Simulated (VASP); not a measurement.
# Mg2BeS5 (P-4m2) in VASP: single point with PBE

Aim: the single point of Mg2BeS5 with PBE.

Everything below comes from runs of VASP 6.6.1. Logs are shortened: lines on timing, memory, paths and dates and some standing lists are left out, and cuts for length are marked.

**1. The cell of the first run**

Symmetry: P-4m2, No. 115, tetragonal system. The conventional cell has a = 4.373 Å, b = 4.373 Å, c = 9.637 Å, α = 90.00°, β = 90.00°, γ = 90.00°. Mg (site symmetry 2mm) has 4 S at 2.29 to 2.67 Å within 3.0 Å. Within 3.2 Å of Be (site symmetry -4m2) lie 8 S at 2.40 to 3.09 Å. S (site symmetry 2mm) has 2 Be at 2.40 Å and 2 S at 2.40 Å and 2 Mg at 2.67 Å within 3.2 Å. S (site symmetry -4m2) has 4 S at 2.40 Å and 2 Mg at 2.53 Å and 4 Be at 3.09 Å within 3.2 Å. S (site symmetry -4m2) has 4 S at 3.09 Å and 8 Mg at 3.85 Å within 4.1 Å. S (site symmetry -4m2) has 2 Mg at 2.29 Å and 4 S at 3.09 Å within 3.1 Å.

The cell was generated, and may not be a known phase.

**2. Single point, PBE**

Input file INCAR:

```
PREC = Accurate
ENCUT = 600
EDIFF = 1E-6
ISMEAR = 0
SIGMA = 0.2
LREAL = F
LASPH = T
NELM = 120
ALGO = Normal
ISIF = 2
LWAVE = F
LCHARG = T
GGA = PE
LELF = T
LVHAR = T
NBANDS = 28
GGA_COMPAT = F
```

Input file KPOINTS:

```
regular mesh
0
Gamma
  3 3 3
```

Input file POSCAR:

```
Mg2BeS5
1.0
    4.3728318537      0.0000000000      0.0000000000
    0.0000000000      4.3728318537      0.0000000000
    0.0000000000      0.0000000000      9.6368830682
Mg Be S
2 1 5
Direct
    0.0000000000      0.0000000000      0.7627175446
    0.0000000000      0.0000000000      0.2372824554
    0.5000000000      0.5000000000      0.5000000000
    0.0000000000      0.5000000000      0.3968438880
    0.5000000000      0.0000000000      0.6031561120
    0.0000000000      0.0000000000      0.5000000000
    0.5000000000      0.5000000000      0.0000000000
    0.0000000000      0.0000000000      0.0000000000
```

Potentials or basis: VASP PAW PBE potentials, release 64 (Mg, Be, S).

Launch:

```sh
> cat potpaw_PBE.64/Mg/POTCAR potpaw_PBE.64/Be/POTCAR potpaw_PBE.64/S/POTCAR > POTCAR
> mpirun -np 1 vasp_std > vasp.out
```

OUTCAR:

```text
PREC = Accurate
   ENCUT = 600
   EDIFF = 1E-6
   ISMEAR = 0
   LREAL = F
   LASPH = T
   NELM = 120
   ISIF = 2
   GGA = PE

 ion  position               nearest neighbor table
   1  0.000  0.000  0.763-   8 2.29   6 2.53   5 2.67   5 2.67
   2  0.000  0.000  0.237-   8 2.29   6 2.53   4 2.67   4 2.67
   3  0.500  0.500  0.500-   4 2.40   5 2.40   5 2.40   4 2.40
   4  0.000  0.500  0.397-   3 2.40   6 2.40   6 2.40   3 2.40   2 2.67   2 2.67
   5  0.500  0.000  0.603-   3 2.40   6 2.40   3 2.40   6 2.40   1 2.67   1 2.67
   6  0.000  0.000  0.500-   4 2.40   5 2.40   4 2.40   5 2.40   1 2.53   2 2.53
   7  0.500  0.500  0.000-
   8  0.000  0.000  0.000-   1 2.29   2 2.29

  LATTYP: Found a simple tetragonal cell.
 ALAT       =     4.3728318537
 C/A-ratio  =     2.2038082850

  Lattice vectors:

 A1 = (   4.3728318537,   0.0000000000,   0.0000000000)
 A2 = (   0.0000000000,   4.3728318537,   0.0000000000)
 A3 = (   0.0000000000,   0.0000000000,   9.6368830682)

Analysis of symmetry for initial positions (statically):
=====================================================================
 Subroutine PRICEL returns:
 Original cell was already a primitive cell.

 Routine SETGRP: Setting up the symmetry group for a
 simple tetragonal supercell.

 Subroutine GETGRP returns: Found  8 space group operations
 (whereof  8 operations were pure point group operations)
 out of a pool of 16 trial point group operations.

The static configuration has the point symmetry D_2d.

Analysis of symmetry for dynamics (positions and initial velocities):
=====================================================================
 Subroutine PRICEL returns:
 Original cell was already a primitive cell.

 Routine SETGRP: Setting up the symmetry group for a
 simple tetragonal supercell.

 Subroutine GETGRP returns: Found  8 space group operations
 (whereof  8 operations were pure point group operations)
 out of a pool of 16 trial point group operations.

The dynamic configuration has the point symmetry D_2d.

 Subroutine INISYM returns: Found  8 space group operations
 (whereof  8 operations are pure point group operations),
 and found     1 'primitive' translations

----------------------------------------------------------------------------------------

                                     Primitive cell

  volume of cell :     184.2732

  direct lattice vectors                    reciprocal lattice vectors
     4.372831854  0.000000000  0.000000000     0.228684759  0.000000000  0.000000000
     0.000000000  4.372831854  0.000000000     0.000000000  0.228684759  0.000000000
     0.000000000  0.000000000  9.636883068     0.000000000  0.000000000  0.103767991

  length of vectors
     4.372831854  4.372831854  9.636883068     0.228684759  0.228684759  0.103767991

  position of ions in fractional coordinates (direct lattice)
     0.000000000  0.000000000  0.762717545
     0.000000000  0.000000000  0.237282455
     0.500000000  0.500000000  0.500000000
     0.000000000  0.500000000  0.396843888
     0.500000000  0.000000000  0.603156112
     0.000000000  0.000000000  0.500000000
     0.500000000  0.500000000  0.000000000
     0.000000000  0.000000000  0.000000000

  ion indices of the primitive-cell ions
   primitive index   ion index
                 1           1
                 2           2
                 3           3
                 4           4
                 5           5
                 6           6
                 7           7
                 8           8

----------------------------------------------------------------------------------------

 KPOINTS: regular mesh

Automatic generation of k-mesh.
 Grid dimensions read from file:
 generate k-points for:    3    3    3

 Generating k-lattice:

  Cartesian coordinates                     Fractional coordinates (reciprocal lattice)
     0.076228253  0.000000000  0.000000000     0.333333333  0.000000000  0.000000000
     0.000000000  0.076228253  0.000000000     0.000000000  0.333333333  0.000000000
     0.000000000  0.000000000  0.034589330     0.000000000  0.000000000  0.333333333

  Length of vectors
     0.076228253  0.076228253  0.034589330

  Shift w.r.t. Gamma in fractional coordinates (k-lattice)
     0.000000000  0.000000000  0.000000000

 Subroutine IBZKPT returns following result:
 ===========================================

 Found      6 irreducible k-points:

 Following reciprocal coordinates:
            Coordinates               Weight
  0.000000  0.000000  0.000000      1.000000
  0.333333  0.000000  0.000000      4.000000
  0.333333  0.333333  0.000000      4.000000
  0.000000  0.000000  0.333333      2.000000
  0.333333  0.000000  0.333333      8.000000
  0.333333  0.333333  0.333333      8.000000
   k-points           NKPTS =      6   k-points in BZ     NKDIM =      6   number of bands    NBANDS=     28
   number of dos      NEDOS =    301   number of ions     NIONS =      8
   total plane-waves  NPLWV = 103680
   dimension x,y,z NGX =    36 NGY =   36 NGZ =   80
   dimension x,y,z NGXF=    72 NGYF=   72 NGZF=  160
   ions per type =               2   1   5
   NGX,Y,Z   is equivalent  to a cutoff of  13.69, 13.69, 13.80 a.u.
   NGXF,Y,Z  is equivalent  to a cutoff of  27.37, 27.37, 27.60 a.u.
 SYSTEM =  unknown system
   PREC   = accura    normal or accurate (medium, high low for compatibility)
   ISTART =      0    job   : 0-new  1-cont  2-samecut
   ICHARG =      2    charge: 1-file 2-atom 10-const
   ISPIN  =      1    spin polarized calculation?
   LNONCOLLINEAR =      F non collinear calculations
   LSORBIT =      F    spin-orbit coupling
   LASPH  =      T    aspherical Exc in radial PAW
   ENCUT  =  600.0 eV  44.10 Ry    6.64 a.u.   8.73  8.73 19.25*2*pi/ulx,y,z
   NELM   =    120;   NELMIN=  2; NELMDL= -5     # of ELM steps
   EDIFF  = 0.1E-05   stopping-criterion for ELM
   LREAL  =      F    real-space projection
   EDIFFG = 0.1E-04   stopping-criterion for IOM
   NSW    =      0    number of steps for IOM
   IBRION =     -1    ionic relax: 0-MD 1-quasi-New 2-CG
   NFREE  =      0    steps in history (QN), initial steepest desc. (CG)
   ISIF   =      2    stress and relaxation
   ISYM   =      2    0-nonsym 1-usesym 2-fastsym
   POTIM  = 0.5000    time-step for ionic-motion
   TEBEG  =    0.0;   TEEND  =   0.0 temperature during run
   PSTRESS=    0.0 pullay stress
   NELECT =      36.0000    total number of electrons
   NUPDOWN=      -1.0000    fix difference up-down
   EMIN   =  10.00;   EMAX   =-10.00  energy-range for DOS
   EFERMI =   0.00;   METHOD = LEGACY
   ISMEAR =     0;   SIGMA  =   0.20  broadening in eV -4-tet -1-fermi 0-gaus
   EFERMI_NEDOS =   21; number of points for ismear=-14 and -15
   IALGO  =     38    algorithm
   IMIX   =      4    mixing-type and parameters
     AMIX     =   0.40;   BMIX     =  1.00
     AMIX_MAG =   1.60;   BMIX_MAG =  1.00
  volume/ion in A,a.u.               =      23.03       155.44
  Fermi-wavevector in a.u.,A,eV,Ry     =   0.949923  1.795094 12.277261  0.902353
  Thomas-Fermi vector in A             =   2.078251
   LORBIT       =      0    0 simple, 1 ext, 2 COOP (PROOUT), +10 PAW based schemes
   GGA     = PE    functional components
   LHFCALC =     F    Hartree Fock is set to
   AEXX    =    0.0000 exact exchange contribution
   IVDW    =     0    specifies the selected vdW correction
   LEPSILON=     F    determine dielectric tensor
   LRPA    =     F    only Hartree local field effects (RPA)
 non-spin polarized calculation
 Gauss-broadening in eV      SIGMA  =   0.20
  energy-cutoff  :      600.00
  volume of cell :      184.27
 maximum number of plane-waves:      6160
 NGX is ok and might be reduce to    36

 number of electron      36.0000002 magnetization

 Free energy of the ion-electron system (eV)
  ---------------------------------------------------
  ext. energy  EPLUGINS =         0.00000000
  ---------------------------------------------------
  free energy    TOTEN  =       -25.65861738 eV

  energy without entropy =      -25.51507768  energy(sigma->0) =      -25.58684753

 E-fermi :   3.3528     XC(G=0):  -8.4085

 val. band max:        3.3235038897   @ k =   0.3333   0.0000   0.3333
 cond. band min:       3.3907293625   @ k =   0.3333   0.0000   0.3333
 fundamental gap:      0.0672254728
 Fermi energy:         3.3528484062

 k-point     1 :       0.0000    0.0000    0.0000
  band No.  band energies     occupation
      1     -13.3503      2.00000
      2     -10.5965      2.00000
      3      -9.5630      2.00000
      4      -7.5115      2.00000
      5      -7.1804      2.00000
      6      -4.1535      2.00000
[... 20 lines left out ...]
     27       8.1542      0.00000
     28       8.5765      0.00000

 k-point     2 :       0.3333    0.0000    0.0000
  band No.  band energies     occupation
      1     -12.9019      2.00000
      2     -10.8705      2.00000
      3      -9.2321      2.00000
      4      -8.5963      2.00000
      5      -7.6584      2.00000
      6      -3.8474      2.00000
[... 20 lines left out ...]
     27       8.2657      0.00000
     28       8.3113      0.00000

 k-point     3 :       0.3333    0.3333    0.0000
  band No.  band energies     occupation
      1     -12.3478      2.00000
      2     -10.8683      2.00000
      3      -9.7831      2.00000
      4      -9.0525      2.00000
      5      -7.7230      2.00000
      6      -4.2543      2.00000
[... 20 lines left out ...]
     27       7.6278      0.00000
     28       7.8428      0.00000

 k-point     4 :       0.0000    0.0000    0.3333
  band No.  band energies     occupation
      1     -13.3500      2.00000
      2     -10.6019      2.00000
      3      -9.5547      2.00000
      4      -7.5132      2.00000
      5      -7.1822      2.00000
      6      -4.1534      2.00000
[... 20 lines left out ...]
     27       8.1566      0.00000
     28       8.5425      0.00000

 k-point     5 :       0.3333    0.0000    0.3333
  band No.  band energies     occupation
      1     -12.9016      2.00000
      2     -10.8714      2.00000
      3      -9.2347      2.00000
      4      -8.5916      2.00000
      5      -7.6590      2.00000
      6      -3.8473      2.00000
[... 20 lines left out ...]
     27       8.3255      0.00000
     28       8.4478      0.00000

 k-point     6 :       0.3333    0.3333    0.3333
  band No.  band energies     occupation
      1     -12.3475      2.00000
      2     -10.8688      2.00000
      3      -9.7829      2.00000
      4      -9.0534      2.00000
      5      -7.7233      2.00000
      6      -4.2324      2.00000
[... 20 lines left out ...]
     27       7.7808      0.00000
     28       8.1156      0.00000

------------------------ aborting loop because EDIFF is reached ----------------------------------------

  FORCE on cell =-STRESS in cart. coord.  units (eV):
  Direction    XX          YY          ZZ          XY          YZ          ZX
  --------------------------------------------------------------------------------------
  -------------------------------------------------------------------------------------
  Total       -0.0477267     -0.0477267      0.0853039      0.0000000      0.0000000      0.0000000
  in kB       -0.4149637     -0.4149637      0.7416815      0.0000000      0.0000000      0.0000000
  external PRESSURE =      -0.0294153 kB  Pullay stress =       0.0000000 kB

 VOLUME and BASIS-vectors are now :
 -----------------------------------------------------------------------------
  energy-cutoff  :      600.00
  volume of cell :      184.27
      direct lattice vectors                 reciprocal lattice vectors
     4.372831854  0.000000000  0.000000000     0.228684759  0.000000000  0.000000000
     0.000000000  4.372831854  0.000000000     0.000000000  0.228684759  0.000000000
     0.000000000  0.000000000  9.636883068     0.000000000  0.000000000  0.103767991

 POSITION                                       TOTAL-FORCE (eV/Angst)
 -----------------------------------------------------------------------------------
      0.00000      0.00000      7.35022         0.000000      0.000000      0.049688
      0.00000      0.00000      2.28666         0.000000      0.000000     -0.049688
      2.18642      2.18642      4.81844         0.000000     -0.000000      0.000000
      0.00000      2.18642      3.82434         0.000000      0.000000     -0.004426
      2.18642      0.00000      5.81254        -0.000000      0.000000      0.004426
      0.00000      0.00000      4.81844         0.000000      0.000000      0.000000
      2.18642      2.18642      0.00000         0.000000     -0.000000      0.000000
      0.00000      0.00000      0.00000         0.000000      0.000000      0.000000
 -----------------------------------------------------------------------------------
    total drift:                                0.000000      0.000000      0.000000

  FREE ENERGIE OF THE ION-ELECTRON SYSTEM (eV)
  ---------------------------------------------------
  free  energy   TOTEN  =       -25.6586173782 eV

  energy  without entropy=      -25.5150776801  energy(sigma->0) =      -25.58684753
```

It took 48 s on 1 thread of Intel Xeon (Emerald Rapids), shared host; peak memory 0.31 GiB.

What came out:

```
Free energy            : -25.6586 eV
Pressure               : 0.0 GPa
Largest force          : 0.050 eV/Å
Band gap on the k mesh : zero (bands 18 and 19 overlap by 0.52 eV)
```

Forces in eV/Å, atoms in the order of the input:
```
Mg   0.000  0.000  0.050
Mg   0.000  0.000 -0.050
Be   0.000  0.000  0.000
S    0.000  0.000 -0.004
S    0.000  0.000  0.004
S    0.000  0.000  0.000
S    0.000  0.000  0.000
S    0.000  0.000  0.000
```

Stress tensor (GPa, compression positive):
```
-0.04  0.00  0.00
 0.00 -0.04  0.00
 0.00  0.00  0.07
```

Caveat: the k points lie up to 0.48 Å⁻¹ apart, too coarse for converged energies and pressures of a metal; semilocal functionals underestimate gaps, and a narrow one can read as zero.

The gap in the log of VASP goes by the Fermi energy; the results here count the filled bands.